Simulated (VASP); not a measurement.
Set up this calculation in VASP 6.6.1, as the native input.

* Task: single point
* Functional: r2SCAN
* Potentials or basis: VASP PAW PBE potentials, release 64 (Te, Pt)
* Cutoff: 550 eV
* k mesh: 6 × 6 × 6
* Occupations: gaussian, width 0.1 eV
* Spin: no spin polarisation
* Dipole correction: no
* Second try: timeout
* Further INCAR settings: ALGO = Normal; EDIFF = 1e-06; NBANDS = 36

The system is Te4Pt3.

```
Te Pt
1.0
     1.99400    1.15124   11.79667
    -1.99400    1.15124   11.79667
     0.00000   -2.30247   11.79667
Te Pt
4 3
Cartesian
  0.0000 0.0000 15.6778
  0.0000 0.0000 19.7122
  0.0000 0.0000 10.4401
  0.0000 0.0000 24.9500
  0.0000 0.0000 0.0000
  0.0000 0.0000 5.1669
  0.0000 0.0000 30.2231
```

One way to write it, as run:

POSCAR

```
Te4Pt3
1.0
    1.9940000000      1.1512364368     11.7966666667
   -1.9940000000      1.1512364368     11.7966666667
    0.0000000000     -2.3024728735     11.7966666667
Te Pt
4 3
Direct
    0.4430000000      0.4430000000      0.4430000000
    0.5570000000      0.5570000000      0.5570000000
    0.2950000000      0.2950000000      0.2950000000
    0.7050000000      0.7050000000      0.7050000000
    0.0000000000      0.0000000000      0.0000000000
    0.1460000000      0.1460000000      0.1460000000
    0.8540000000      0.8540000000      0.8540000000
```

INCAR.step1

```
PREC = Accurate
ENCUT = 550
ISMEAR = 0
SIGMA = 0.1
LREAL = False
LASPH = True
NELM = 120
NBANDS = 36
GGA = PE
ALGO = Normal
EDIFF = 1E-5
LWAVE = True
LCHARG = False
GGA_COMPAT = False
KPAR = 8
```

INCAR.step2

```
PREC = Accurate
ENCUT = 550
EDIFF = 1E-6
ISMEAR = 0
SIGMA = 0.1
LREAL = False
LASPH = True
NELM = 120
ALGO = Normal
ISIF = 2
LWAVE = False
LCHARG = False
METAGGA = R2SCAN
LMIXTAU = True
NBANDS = 36
ISTART = 1
GGA_COMPAT = False
KPAR = 8
```

KPOINTS

```
regular mesh
0
Gamma
  6 6 6
```

Potentials or basis: VASP PAW PBE potentials, release 64 (Te, Pt).

Command:

```bash
$ cat potpaw_PBE.64/Te/POTCAR potpaw_PBE.64/Pt/POTCAR > POTCAR
$ cp INCAR.step1 INCAR
$ mpirun -np 8 vasp_std > vasp.out
$ cp INCAR.step2 INCAR
$ mpirun -np 8 vasp_std > vasp.out
```

Results of the run:

* Pressure: 1.6 GPa
* Largest force: 0.771 eV/Å
* Band gap on the k mesh: zero (bands 27 and 28 overlap by 2.18 eV)

Caveat: the PAW data sets were made with another functional, which shifts forces and pressure a little; spin-orbit coupling is left out, which moves the levels of the heavy elements.

Wall time 15 min on 8 MPI ranks on Intel(R) Xeon(R) 6975P-C (Granite Rapids), with other jobs on the host, peak memory 1.9 GiB a rank.
